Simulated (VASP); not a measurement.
Write the native input for VASP 6.6.1 that does the following.

```
Task                   : single point
Functional             : PBE
Potentials or basis    : VASP PAW PBE potentials, release 64 (Al, H)
Cutoff                 : 500 eV
k mesh                 : 4 × 4 × 4
Occupations            : gaussian, width 0.1 eV
Spin                   : no spin polarisation
Dipole correction      : no
Further INCAR settings : ALGO = Normal; EDIFF = 1e-06; NBANDS = 16
```

The structure of AlH3 lies in POSCAR:

```
AlH3
1.0
    5.8380245000      0.0000000000      0.0000000000
    0.0000000000      5.8380245000      0.0000000000
    0.0000000000      0.0000000000      4.1281067200
Al H
2 6
Direct
    0.5000000000      0.5000000000      0.0000000000
    0.0000000000      0.0000000000      0.0000000000
    0.7692457900      0.2692457900      0.0000000000
    0.7307542100      0.7692457900      0.0000000000
    0.5000000000      0.5000000000      0.5000000000
    0.2307542100      0.7307542100      0.0000000000
    0.2692457900      0.2307542100      0.0000000000
    0.0000000000      0.0000000000      0.5000000000
```

These files were run (other wordings do the same):

INCAR

```
SYSTEM = AlH3
PREC = Accurate
ENCUT = 500
EDIFF = 1E-6
ISMEAR = 0
SIGMA = 0.1
LREAL = .False.
LASPH = .True.
NELM = 120
ALGO = Normal
ISIF = 2
LWAVE = .False.
LCHARG = .False.
GGA = PE
NBANDS = 16
GGA_COMPAT = .False.
```

KPOINTS

```
Automatic mesh
0
Gamma
  4 4 4
  0 0 0
```

Potentials or basis: VASP PAW PBE potentials, release 64 (Al, H).

The run is started by

```console
$ cat potpaw_PBE.64/Al/POTCAR potpaw_PBE.64/H/POTCAR > POTCAR
$ mpirun -np 1 vasp_std > vasp.out
```

Results of the run:

The pressure is -12.0 GPa and the largest force is 0.173 eV/Å. The band gap on the k mesh is zero (bands 6 and 7 overlap by 0.14 eV).

Caveat: the k points lie up to 0.38 Å⁻¹ apart.

Run time: 31 s on 1 thread of Intel Xeon 8481C (shared host), peak memory 0.25 GiB.
